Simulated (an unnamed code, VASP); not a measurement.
WC in VASP and in the unnamed code

```
W C
1.0
     2.88428    0.00000    0.00000
    -1.44214    2.49786    0.00000
     0.00000    0.00000    2.81210
W C
1 1
Direct
  0.00000 0.00000 0.00000
  0.66667 0.33333 0.50000
```

Alike in both runs: task relaxation of cell and atoms; functional LDA; k mesh 18 × 18 × 12; occupations fermi-dirac, width 0.15 eV; no spin polarisation.

```csv
,VASP,unnamed code
version,VASP 6.6.1,unnamed code
potentials or method,"VASP PAW LDA potentials, release 64 (W_sv, C)","scalar-relativistic, plane waves, PAW"
plane-wave cutoff (eV),600,420
valence electrons in the cell,18,18
```

|  | VASP | unnamed code | unnamed code less VASP |
| --- | --- | --- | --- |
| gap on the k mesh at the Fermi level, each at its own relaxed structure (eV) | none | none | - |
| relaxed volume (Å³/atom) | 10.19 | 10.13 | -0.058 |
| relaxed length of the cell vector where the two differ most in proportion (Å) | 2.817 | 2.812 | -0.0055 |

The unnamed code warns that its potentials were made for another functional, while VASP's fit it. LDA's correlation is that of Perdew and Zunger in VASP and of Perdew and Wang (1992) in the unnamed code. A gap of «none» marks a metal or a gap that the smearing closes.

Neither program's run includes spin-orbit coupling.

Run times:

|  | VASP | unnamed code |
| --- | --- | --- |
| wall time | not given | 6.8 s |
| run on | 1 core | 4 threads |
| processor | AMD EPYC 9R14 (Zen 4) | Intel Xeon Platinum 8559C (Emerald Rapids) |
| launch command | `mpirun -np 1 vasp_std > vasp.out` | `dft run input.yaml --threads 4 --pin off --max-ram 10240MiB --backend cpu --events-out ev --progress --plain --runs-dir out` |

Each run was timed once on a host shared with other jobs, which can slow it. The unnamed code's time covers its whole relaxation, of 5 steps. The unnamed code was a development build.
